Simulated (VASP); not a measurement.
Write the native input for VASP 6.6.1 that does the following.

| Property | Result |
| --- | --- |
| Task | single point |
| Functional | PBE |
| Potentials or basis | VASP PAW PBE potentials, release 64 (Ta_pv, Si) |
| Cutoff | 520 eV |
| k mesh | 6 × 6 × 1 |
| Occupations | gaussian, width 0.1 eV |
| Spin | no spin polarisation |
| Dipole correction | yes |
| Further INCAR settings | ALGO = Normal; EDIFF = 1e-07; NBANDS = 44 |

The structure of Ta6Si lies in POSCAR:

```
Ta6Si
1.0
    4.6937283334      0.0000000000      0.0000000000
   -2.3468641667      4.0648879751      0.0000000000
    0.0000000000      0.0000000000     19.9881921067
Ta Si
6 1
Direct
    0.6666666666      0.3333333333      0.2001181487
    0.3333333333      0.6666666667      0.2480516125
    0.0000000000      0.0000000000      0.2959850764
    0.6666666666      0.3333333333      0.3401842440
    0.3333333333      0.6666666667      0.3819724415
    0.0000000000      0.0000000000      0.4246603225
    0.4444444444      0.8888888889      0.4947688665
```

The input as run:

INCAR

```
  PREC = Accurate
  ENCUT = 520
  EDIFF = 1E-7
  ISMEAR = 0
  SIGMA = 0.1
  LREAL = False
  LASPH = True
  NELM = 80
  ALGO = Normal
  ISIF = 2
  LWAVE = False
  LCHARG = False
  LDIPOL = True
  IDIPOL = 3
  DIPOL = 0.5 0.5 0.341
  GGA = PE
  NBANDS = 44
```

KPOINTS

```
regular mesh
0
Gamma
  6 6 1
```

Potentials or basis: VASP PAW PBE potentials, release 64 (Ta_pv, Si).

Run with:

```bash
$ cat potpaw_PBE.64/Ta_pv/POTCAR potpaw_PBE.64/Si/POTCAR > POTCAR
$ mpirun -np 1 vasp_std > vasp.out
```

It gave:

* Largest force: 2.457 eV/Å
* Band gap on the k mesh: zero (bands 35 and 36 overlap by 0.19 eV)

Caveat: spin-orbit coupling is left out, which moves the levels of the heavy elements.

Wall time 11 min on 1 thread of Intel(R) Xeon(R) Platinum 8259CL CPU @ 2.50GHz (Skylake/Cascade Lake), on a shared host, peak memory 0.55 GiB.
